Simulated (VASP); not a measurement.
# Ca (Fm-3m) in VASP: a series of runs

The runs below take Ca through single point, with LDA.

All numbers are computed with VASP 6.6.1; they aren't measurements. Logs are shortened: lines on timing, memory, paths and dates and some standing lists are left out, and cuts for length are marked.

## Step 1: The cell of the first run

The structure is cubic, space group Fm-3m (No. 225). The conventional cell has a = 4.529 Å, b = 4.529 Å, c = 4.529 Å, α = 90.00°, β = 90.00°, γ = 90.00°. Within 4.2 Å of Ca (site symmetry m-3m) lie 12 Ca at 3.20 Å.

## Step 2: Single point, LDA (23.22 Å³/atom)

INCAR reads:

```
PREC = Accurate
ENCUT = 520
EDIFF = 1E-7
ISMEAR = -1
SIGMA = 0.08
LREAL = F
LASPH = T
NELM = 80
ALGO = Normal
ISIF = 2
LWAVE = F
LCHARG = F
NBANDS = 11
```

KPOINTS reads:

```
regular mesh
0
Gamma
  15 15 15
```

POSCAR reads:

```
Ca
1.0
    0.0000000000      2.2644105206      2.2644105206
    2.2644105206      0.0000000000      2.2644105206
    2.2644105206      2.2644105206      0.0000000000
Ca
1
Direct
    0.0000000000      0.0000000000      0.0000000000
```

Potentials or basis: VASP PAW LDA potentials, release 64 (Ca_sv).

On the command line:

```bash
$ cat potpaw_LDA.64/Ca_sv/POTCAR > POTCAR
$ mpirun -np 1 vasp_std > vasp.out
```

OUTCAR:

```text
PREC = Accurate
   ENCUT = 520
   EDIFF = 1E-7
   ISMEAR = -1
   LREAL = F
   LASPH = T
   NELM = 80
   ISIF = 2

 ion  position               nearest neighbor table
   1  0.000  0.000  0.000-

  LATTYP: Found a face centered cubic cell.
 ALAT       =     4.5288210412

  Lattice vectors:

 A1 = (   0.0000000000,   2.2644105206,   2.2644105206)
 A2 = (   2.2644105206,   0.0000000000,   2.2644105206)
 A3 = (   2.2644105206,   2.2644105206,   0.0000000000)

Analysis of symmetry for initial positions (statically):
=====================================================================
 Subroutine PRICEL returns:
 Original cell was already a primitive cell.

 Routine SETGRP: Setting up the symmetry group for a
 face centered cubic supercell.

 Subroutine GETGRP returns: Found 48 space group operations
 (whereof 48 operations were pure point group operations)
 out of a pool of 48 trial point group operations.

The static configuration has the point symmetry O_h .

Analysis of symmetry for dynamics (positions and initial velocities):
=====================================================================
 Subroutine PRICEL returns:
 Original cell was already a primitive cell.

 Routine SETGRP: Setting up the symmetry group for a
 face centered cubic supercell.

 Subroutine GETGRP returns: Found 48 space group operations
 (whereof 48 operations were pure point group operations)
 out of a pool of 48 trial point group operations.

The dynamic configuration has the point symmetry O_h .

 Subroutine INISYM returns: Found 48 space group operations
 (whereof 48 operations are pure point group operations),
 and found     1 'primitive' translations

----------------------------------------------------------------------------------------

                                     Primitive cell

  volume of cell :      23.2218

  direct lattice vectors                    reciprocal lattice vectors
     0.000000000  2.264410521  2.264410521    -0.220808018  0.220808018  0.220808018
     2.264410521  0.000000000  2.264410521     0.220808018 -0.220808018  0.220808018
     2.264410521  2.264410521  0.000000000     0.220808018  0.220808018 -0.220808018

  length of vectors
     3.202360069  3.202360069  3.202360069     0.382450707  0.382450707  0.382450707

  position of ions in fractional coordinates (direct lattice)
     0.000000000  0.000000000  0.000000000

  ion indices of the primitive-cell ions
   primitive index   ion index
                 1           1

----------------------------------------------------------------------------------------

 KPOINTS: regular mesh

Automatic generation of k-mesh.
 Grid dimensions read from file:
 generate k-points for:   15   15   15

 Generating k-lattice:

  Cartesian coordinates                     Fractional coordinates (reciprocal lattice)
    -0.014720535  0.014720535  0.014720535     0.066666667  0.000000000  0.000000000
     0.014720535 -0.014720535  0.014720535     0.000000000  0.066666667  0.000000000
     0.014720535  0.014720535 -0.014720535     0.000000000  0.000000000  0.066666667

  Length of vectors
     0.025496714  0.025496714  0.025496714

  Shift w.r.t. Gamma in fractional coordinates (k-lattice)
     0.000000000  0.000000000  0.000000000

 Subroutine IBZKPT returns following result:
 ===========================================

 Found    120 irreducible k-points:

 Following reciprocal coordinates:
            Coordinates               Weight
  0.000000  0.000000  0.000000      1.000000
  0.066667  0.000000  0.000000      8.000000
  0.133333  0.000000  0.000000      8.000000
  0.200000  0.000000  0.000000      8.000000
  0.266667  0.000000  0.000000      8.000000
  0.333333  0.000000  0.000000      8.000000
[... 16 lines left out ...]
  0.133333  0.133333  0.000000      6.000000
  0.200000  0.133333  0.000000     24.000000
 [... further k-points ...]
   k-points           NKPTS =    120   k-points in BZ     NKDIM =    120   number of bands    NBANDS=     11
   number of dos      NEDOS =    301   number of ions     NIONS =      1
   total plane-waves  NPLWV =  13824
   dimension x,y,z NGX =    24 NGY =   24 NGZ =   24
   dimension x,y,z NGXF=    48 NGYF=   48 NGZF=   48
   ions per type =               1
   NGX,Y,Z   is equivalent  to a cutoff of  12.46, 12.46, 12.46 a.u.
   NGXF,Y,Z  is equivalent  to a cutoff of  24.92, 24.92, 24.92 a.u.
 SYSTEM =  unknown system
   PREC   = accura    normal or accurate (medium, high low for compatibility)
   ISTART =      0    job   : 0-new  1-cont  2-samecut
   ICHARG =      2    charge: 1-file 2-atom 10-const
   ISPIN  =      1    spin polarized calculation?
   LNONCOLLINEAR =      F non collinear calculations
   LSORBIT =      F    spin-orbit coupling
   LASPH  =      T    aspherical Exc in radial PAW
   ENCUT  =  520.0 eV  38.22 Ry    6.18 a.u.   5.95  5.95  5.95*2*pi/ulx,y,z
   NELM   =     80;   NELMIN=  2; NELMDL= -5     # of ELM steps
   EDIFF  = 0.1E-06   stopping-criterion for ELM
   LREAL  =      F    real-space projection
   EDIFFG = 0.1E-05   stopping-criterion for IOM
   NSW    =      0    number of steps for IOM
   IBRION =     -1    ionic relax: 0-MD 1-quasi-New 2-CG
   NFREE  =      0    steps in history (QN), initial steepest desc. (CG)
   ISIF   =      2    stress and relaxation
   ISYM   =      2    0-nonsym 1-usesym 2-fastsym
   POTIM  = 0.5000    time-step for ionic-motion
   TEBEG  =    0.0;   TEEND  =   0.0 temperature during run
   PSTRESS=    0.0 pullay stress
   NELECT =      10.0000    total number of electrons
   NUPDOWN=      -1.0000    fix difference up-down
   EMIN   =  10.00;   EMAX   =-10.00  energy-range for DOS
   EFERMI =   0.00;   METHOD = LEGACY
   ISMEAR =    -1;   SIGMA  =   0.08  broadening in eV -4-tet -1-fermi 0-gaus
   EFERMI_NEDOS =   21; number of points for ismear=-14 and -15
   IALGO  =     38    algorithm
   IMIX   =      4    mixing-type and parameters
     AMIX     =   0.40;   BMIX     =  1.00
     AMIX_MAG =   1.60;   BMIX_MAG =  1.00
  volume/ion in A,a.u.               =      23.22       156.71
  Fermi-wavevector in a.u.,A,eV,Ry     =   1.236260  2.336192 20.794297  1.528338
  Thomas-Fermi vector in A             =   2.370875
   LORBIT       =      0    0 simple, 1 ext, 2 COOP (PROOUT), +10 PAW based schemes
   GGA     = CA    functional components
   LHFCALC =     F    Hartree Fock is set to
   AEXX    =    0.0000 exact exchange contribution
   IVDW    =     0    specifies the selected vdW correction
   LEPSILON=     F    determine dielectric tensor
   LRPA    =     F    only Hartree local field effects (RPA)
 non-spin polarized calculation
  energy-cutoff  :      520.00
  volume of cell :       23.22
 maximum number of plane-waves:       636
   NGX = 11   NGY = 11   NGZ = 11

 number of electron      10.0000001 magnetization

 Free energy of the ion-electron system (eV)
  ---------------------------------------------------
  ext. energy  EPLUGINS =         0.00000000
  ---------------------------------------------------
  free energy    TOTEN  =        -1.53793971 eV

  energy without entropy =       -1.51847095  energy(sigma->0) =       -1.52820533

 E-fermi :   4.7162     XC(G=0): -10.1552

 val. band max:        4.7067167780   @ k =  -0.4000   0.2667   0.0000
 cond. band min:       4.7299036298   @ k =  -0.4667   0.4000   0.0000
 fundamental gap:      0.0231868517
 Fermi energy:         4.7162122621

 k-point     1 :       0.0000    0.0000    0.0000
  band No.  band energies     occupation
      1     -35.7159      2.00000
      2     -16.5384      2.00000
      3     -16.5384      2.00000
      4     -16.5384      2.00000
      5      -0.0136      2.00000
      6       7.6478      0.00000
      7       7.6478      0.00000
      8       7.6478      0.00000
      9       9.7406      0.00000
     10       9.7406      0.00000
     11      16.8853      0.00000

 k-point     2 :       0.0667    0.0000    0.0000
  band No.  band energies     occupation
      1     -35.7080      2.00000
      2     -16.5865      2.00000
      3     -16.5438      2.00000
      4     -16.5438      2.00000
      5       0.1221      2.00000
      6       7.5053      0.00000
      7       7.7060      0.00000
      8       7.7060      0.00000
      9       9.6818      0.00000
     10       9.6818      0.00000
     11      17.1389      0.00000

 k-point     3 :       0.1333    0.0000    0.0000
  band No.  band energies     occupation
      1     -35.6855      2.00000
      2     -16.7206      2.00000
      3     -16.5591      2.00000
      4     -16.5591      2.00000
      5       0.5121      2.00000
      6       7.1419      0.00000
      7       7.8444      0.00000
      8       7.8444      0.00000
      9       9.5647      0.00000
     10       9.5647      0.00000
     11      17.7653      0.00000

 k-point     4 :       0.2000    0.0000    0.0000
  band No.  band energies     occupation
      1     -35.6522      2.00000
      2     -16.9129      2.00000
      3     -16.5815      2.00000
      4     -16.5815      2.00000
      5       1.1060      2.00000
      6       6.6922      0.00000
      7       7.9413      0.00000
      8       7.9413      0.00000
      9       9.5593      0.00000
     10       9.5593      0.00000
     11      17.3631      0.00000
[... 239 lines left out ...]
 k-point    22 :      -0.0667    0.0667    0.0000
  band No.  band energies     occupation
      1     -35.6952      2.00000
      2     -16.6534      2.00000
      3     -16.5698      2.00000
      4     -16.5451      2.00000
      5       0.3425      2.00000
      6       7.2872      0.00000
      7       7.7944      0.00000
      8       7.7990      0.00000
      9       9.4640      0.00000
     10       9.7341      0.00000
     11      17.5241      0.00000

 k-point    23 :       0.1333    0.1333    0.0000
  band No.  band energies     occupation
      1     -35.6754      2.00000
      2     -16.7168      2.00000
      3     -16.5973      2.00000
      4     -16.5973      2.00000
      5       0.6819      2.00000
      6       6.9163      0.00000
      7       8.0112      0.00000
      8       8.0112      0.00000
      9       8.9277      0.00000
     10       9.9444      0.00000
     11      18.1157      0.00000

 k-point    24 :       0.2000    0.1333    0.0000
  band No.  band energies     occupation
      1     -35.6506      2.00000
      2     -16.8415      2.00000
      3     -16.6268      2.00000
      4     -16.6189      2.00000
      5       1.1181      2.00000
      6       6.5722      0.00000
      7       8.0819      0.00000
      8       8.1916      0.00000
      9       8.7165      0.00000
     10      10.0404      0.00000
     11      18.5647      0.00000

 [... further k-points ...]

------------------------ aborting loop because EDIFF is reached ----------------------------------------

  FORCE on cell =-STRESS in cart. coord.  units (eV):
  Direction    XX          YY          ZZ          XY          YZ          ZX
  --------------------------------------------------------------------------------------
  -------------------------------------------------------------------------------------
  Total        2.9391046      2.9391046      2.9391046     -0.0000000      0.0000000     -0.0000000
  in kB      202.7823454    202.7823454    202.7823454     -0.0000000      0.0000000     -0.0000000
  external PRESSURE =     202.7823454 kB  Pullay stress =       0.0000000 kB

 VOLUME and BASIS-vectors are now :
 -----------------------------------------------------------------------------
  energy-cutoff  :      520.00
  volume of cell :       23.22
      direct lattice vectors                 reciprocal lattice vectors
     0.000000000  2.264410521  2.264410521    -0.220808018  0.220808018  0.220808018
     2.264410521  0.000000000  2.264410521     0.220808018 -0.220808018  0.220808018
     2.264410521  2.264410521  0.000000000     0.220808018  0.220808018 -0.220808018

 POSITION                                       TOTAL-FORCE (eV/Angst)
 -----------------------------------------------------------------------------------
      0.00000      0.00000      0.00000         0.000000      0.000000     -0.000000
 -----------------------------------------------------------------------------------
    total drift:                               -0.000000      0.000000     -0.000000

  FREE ENERGIE OF THE ION-ELECTRON SYSTEM (eV)
  ---------------------------------------------------
  free  energy   TOTEN  =        -1.5379397121 eV

  energy  without entropy=       -1.5184709527  energy(sigma->0) =       -1.52820533
```

Wall time 25 s (1 thread of Intel Xeon 8259CL, shared host); peak memory 0.15 GiB.

Results:

* Free energy: -1.5379 eV
* Pressure: 20.3 GPa
* Band gap on the k mesh: zero (bands 5 and 6 overlap by 0.19 eV)

Caveat: the cell stands under pressure.

## Step 3: Single point, LDA

This run uses another cell than the first one, of 23.30 Å³/atom.

INCAR reads:

```
SYSTEM = Ca
ALGO = Normal
EDIFF = 1E-7
ENCUT = 520
ISIF = 2
ISMEAR = -1
LASPH = .TRUE.
LCHARG = .FALSE.
LREAL = .FALSE.
LWAVE = .FALSE.
NBANDS = 11
NELM = 100
PREC = Accurate
SIGMA = 0.08
```

KPOINTS reads:

```
k-points
0
G
  15 15 15
  0 0 0
```

POSCAR reads:

```
Ca
1.0
    0.0000000000      2.2669312061      2.2669312061
    2.2669312061      0.0000000000      2.2669312061
    2.2669312061      2.2669312061      0.0000000000
Ca
1
Direct
    0.0000000000      0.0000000000      0.0000000000
```

Potentials or basis: VASP PAW LDA potentials, release 64 (Ca_sv).

On the command line:

```bash
$ cat potpaw_LDA.64/Ca_sv/POTCAR > POTCAR
$ mpirun -np 1 vasp_std > vasp.out
```

OUTCAR:

```text
SYSTEM = Ca
   EDIFF = 1E-7
   ENCUT = 520
   ISIF = 2
   ISMEAR = -1
   LASPH = .TRUE.
   LREAL = .FALSE.
   NELM = 100
   PREC = Accurate

 ion  position               nearest neighbor table
   1  0.000  0.000  0.000-

  LATTYP: Found a face centered cubic cell.
 ALAT       =     4.5338624122

  Lattice vectors:

 A1 = (   0.0000000000,   2.2669312061,   2.2669312061)
 A2 = (   2.2669312061,   0.0000000000,   2.2669312061)
 A3 = (   2.2669312061,   2.2669312061,   0.0000000000)

Analysis of symmetry for initial positions (statically):
=====================================================================
 Subroutine PRICEL returns:
 Original cell was already a primitive cell.

 Routine SETGRP: Setting up the symmetry group for a
 face centered cubic supercell.

 Subroutine GETGRP returns: Found 48 space group operations
 (whereof 48 operations were pure point group operations)
 out of a pool of 48 trial point group operations.

The static configuration has the point symmetry O_h .

Analysis of symmetry for dynamics (positions and initial velocities):
=====================================================================
 Subroutine PRICEL returns:
 Original cell was already a primitive cell.

 Routine SETGRP: Setting up the symmetry group for a
 face centered cubic supercell.

 Subroutine GETGRP returns: Found 48 space group operations
 (whereof 48 operations were pure point group operations)
 out of a pool of 48 trial point group operations.

The dynamic configuration has the point symmetry O_h .

 Subroutine INISYM returns: Found 48 space group operations
 (whereof 48 operations are pure point group operations),
 and found     1 'primitive' translations

----------------------------------------------------------------------------------------

                                     Primitive cell

  volume of cell :      23.2994

  direct lattice vectors                    reciprocal lattice vectors
     0.000000000  2.266931206  2.266931206    -0.220562494  0.220562494  0.220562494
     2.266931206  0.000000000  2.266931206     0.220562494 -0.220562494  0.220562494
[... 111 lines left out ...]
   IVDW    =     0    specifies the selected vdW correction
   LEPSILON=     F    determine dielectric tensor
   LRPA    =     F    only Hartree local field effects (RPA)
 non-spin polarized calculation
  energy-cutoff  :      520.00
  volume of cell :       23.30
 maximum number of plane-waves:       639
   NGX = 11   NGY = 11   NGZ = 11

 number of electron      10.0000001 magnetization

 Free energy of the ion-electron system (eV)
  ---------------------------------------------------
  ext. energy  EPLUGINS =         0.00000000
  ---------------------------------------------------
  free energy    TOTEN  =        -1.54773791 eV

  energy without entropy =       -1.52833805  energy(sigma->0) =       -1.53803798

 E-fermi :   4.6975     XC(G=0): -10.1414

 val. band max:        4.6875675255   @ k =  -0.4000   0.2667   0.0000
 cond. band min:       4.7142969100   @ k =  -0.4667   0.4000   0.0000
 fundamental gap:      0.0267293845
 Fermi energy:         4.6975126326

 k-point     1 :       0.0000    0.0000    0.0000
  band No.  band energies     occupation
      1     -35.7396      2.00000
      2     -16.5673      2.00000
      3     -16.5673      2.00000
      4     -16.5673      2.00000
      5      -0.0334      2.00000
      6       7.6243      0.00000
      7       7.6243      0.00000
      8       7.6243      0.00000
      9       9.7098      0.00000
     10       9.7098      0.00000
     11      16.8462      0.00000
[... 309 lines left out ...]
 k-point    24 :       0.2000    0.1333    0.0000
  band No.  band energies     occupation
      1     -35.6752      2.00000
      2     -16.8675      2.00000
      3     -16.6549      2.00000
      4     -16.6471      2.00000
      5       1.0948      2.00000
      6       6.5521      0.00000
      7       8.0566      0.00000
      8       8.1658      0.00000
      9       8.6893      0.00000
     10      10.0086      0.00000
     11      18.5160      0.00000

 [... further k-points ...]

------------------------ aborting loop because EDIFF is reached ----------------------------------------

  FORCE on cell =-STRESS in cart. coord.  units (eV):
  Direction    XX          YY          ZZ          XY          YZ          ZX
  --------------------------------------------------------------------------------------
  -------------------------------------------------------------------------------------
  Total        2.9162468      2.9162468      2.9162468     -0.0000000      0.0000000      0.0000000
  in kB      200.5348428    200.5348428    200.5348428     -0.0000000      0.0000000      0.0000000
  external PRESSURE =     200.5348428 kB  Pullay stress =       0.0000000 kB

 VOLUME and BASIS-vectors are now :
 -----------------------------------------------------------------------------
  energy-cutoff  :      520.00
  volume of cell :       23.30
      direct lattice vectors                 reciprocal lattice vectors
     0.000000000  2.266931206  2.266931206    -0.220562494  0.220562494  0.220562494
     2.266931206  0.000000000  2.266931206     0.220562494 -0.220562494  0.220562494
     2.266931206  2.266931206  0.000000000     0.220562494  0.220562494 -0.220562494

 POSITION                                       TOTAL-FORCE (eV/Angst)
 -----------------------------------------------------------------------------------
      0.00000      0.00000      0.00000         0.000000      0.000000      0.000000
 -----------------------------------------------------------------------------------
    total drift:                               -0.000000      0.000000      0.000000

  FREE ENERGIE OF THE ION-ELECTRON SYSTEM (eV)
  ---------------------------------------------------
  free  energy   TOTEN  =        -1.5477379117 eV

  energy  without entropy=       -1.5283380549  energy(sigma->0) =       -1.53803798
```

Wall time 24 s (1 thread of Intel Xeon 8259CL, shared host); peak memory 0.15 GiB.

Results:

```yaml
Free_energy: -1.5477 eV
Pressure: 20.1 GPa
Band_gap_on_the_k_mesh: zero (bands 5 and 6 overlap by 0.19 eV)
```

Levels at points of the mesh, in eV from the Fermi level:
```csv
k point,band 3,band 4,band 5,band 6,band 7,band 8
"(0.00, 0.00, 0.00)",-21.26,-21.26,-4.73,2.93,2.93,2.93
```

Caveat: the cell stands under pressure.

## Step 4: Single point, LDA

This run uses another cell than the first one, of 23.30 Å³/atom.

INCAR reads:

```
PREC = Accurate
ENCUT = 520
EDIFF = 1E-6
ISMEAR = -1
SIGMA = 0.08
LREAL = F
LASPH = T
NELM = 80
ALGO = Normal
ISIF = 2
LWAVE = F
LCHARG = F
GGA = CA
NBANDS = 11
```

KPOINTS reads:

```
Automatic mesh
0
Gamma
  15 15 15
```

POSCAR is that of step 3.

On the command line:

```bash
$ cat potpaw_LDA.64/Ca_sv/POTCAR > POTCAR
$ mpirun -np 1 vasp_std > vasp.out
```

Wall time 32 s (1 thread of Intel Xeon 8259CL, shared host); peak memory 0.15 GiB.

Results (log left out):

```
Free energy            : -1.5477 eV
Pressure               : 20.0 GPa
Band gap on the k mesh : zero (bands 5 and 6 overlap by 0.19 eV)
```

Levels at points of the mesh, in eV from the Fermi level:
```csv
k point,band 3,band 4,band 5,band 6,band 7,band 8
"(0.00, 0.00, 0.00)",-21.26,-21.26,-4.73,2.93,2.93,2.93
```

Caveat: the cell stands under pressure.

[end of part 1 of 2]

The gap in the log of VASP goes by the Fermi energy; the results here count the filled bands.